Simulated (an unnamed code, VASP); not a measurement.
## PtSe2: VASP beside the unnamed code

File POSCAR:

```
PtSe2
1.0
    3.7240000000      0.0000000000      0.0000000000
   -1.8620000000      3.2250786037      0.0000000000
    0.0000000000      0.0000000000      5.0620000000
Pt Se
1 2
Direct
    0.0000000000      0.0000000000      0.0000000000
    0.6666666667      0.3333333333      0.7500000000
    0.3333333333      0.6666666667      0.2500000000
```

The input INCAR.step1:

```
ALGO = Normal
EDIFF = 1E-5
ENCUT = 520
GGA = PE
ISIF = 2
ISMEAR = -1
LASPH = T
LCHARG = F
LREAL = F
LWAVE = T
NBANDS = 18
NELM = 80
PREC = Accurate
SIGMA = 0.05
```

Contents of INCAR.step2:

```
AEXX = 0.3
ALGO = Normal
EDIFF = 1E-6
ENCUT = 520
GGA = PE
HFSCREEN = 0.2
ISIF = 2
ISMEAR = -1
ISTART = 1
LASPH = T
LCHARG = F
LHFCALC = T
LREAL = F
LWAVE = F
NBANDS = 18
NELM = 80
PREC = Accurate
PRECFOCK = Normal
SIGMA = 0.05
```

File KPOINTS:

```
k-points
0
Gamma
  4 4 3
```

The input input.yaml:

```yaml
crystal:
  lattice:
    - [3.724, 0.0, 0.0]
    - [-1.862, 3.2250786037, 0.0]
    - [0.0, 0.0, 5.062]
  atoms:
    - { symbol: Pt, position: [0.0, 0.0, 0.0] }
    - { symbol: Se, position: [0.6666666667, 0.3333333333, 0.75] }
    - { symbol: Se, position: [0.3333333333, 0.6666666667, 0.25] }
hamiltonian:
  xc: { exchange: pbe, correlation: pbe, exx: { coeff: 0.3, omega: 0.2 } }
  pseudopotentials: { kind: paw }
kpoints:
  mp_grid: { grid: [4, 4, 3] }
scf:
  occupations: { method: fermi_dirac, width: 0.05 }
output:
  forces: true
  stress: true
  eigenvalues: true
```

Alike in both runs: task single point; functional PBE-based screened hybrid with a share of 0.3 of exact exchange and HFSCREEN = 0.2; k mesh 4 × 4 × 3; occupations fermi-dirac, width 0.05 eV; no spin polarisation.

|  | VASP | unnamed code |
| --- | --- | --- |
| version | VASP 6.6.1 | unnamed code |
| potentials or method | VASP PAW PBE potentials, release 64 (Pt, Se) | unnamed-code PAW |
| plane-wave cutoff (eV) | 520 | 420 |
| valence electrons in the cell | 22 | 50 |

The unnamed code gave:

* gap on the k mesh at the Fermi level (eV): none
* pressure (GPa): 1.6
* traceless stress, the component that is largest in VASP (GPa): -0.23
* rms of the force components (eV/Å): 0.009

Question: Estimate VASP's values.

Answer: gap on the k mesh at the Fermi level (eV): none; pressure (GPa): 1.3; traceless stress, the component that is largest in VASP (GPa): -0.14; rms of the force components (eV/Å): 0.015.

VASP's potentials were made for PBE, not for PBE-based screened hybrid. Atom by atom the forces differ by 0.006 eV/Å (rms over components). A gap of «none» marks a metal or a gap that the smearing closes. VASP's potentials hold 22 valence electrons a cell and the unnamed code's 50, so a difference there can come from the potentials and not from the codes.

The k mesh is coarse, so the values compare programs but aren't converged. Spin-orbit coupling is off throughout.

Run times:

|  | VASP | unnamed code |
| --- | --- | --- |
| wall time | not given | 9.2 s |
| run on | 1 core | 2 threads |
| processor | Intel Xeon 6975P-C (Granite Rapids) | AMD EPYC 7R13 (Zen 3) |
| GPUs | none | 1 NVIDIA H100 GPU |
| launch command | `mpirun -np 1 vasp_std > vasp.out` | not recorded |

Each run was timed once on a shared host, so it is rough. A time includes anything else that the run computed. The unnamed code was a development build.
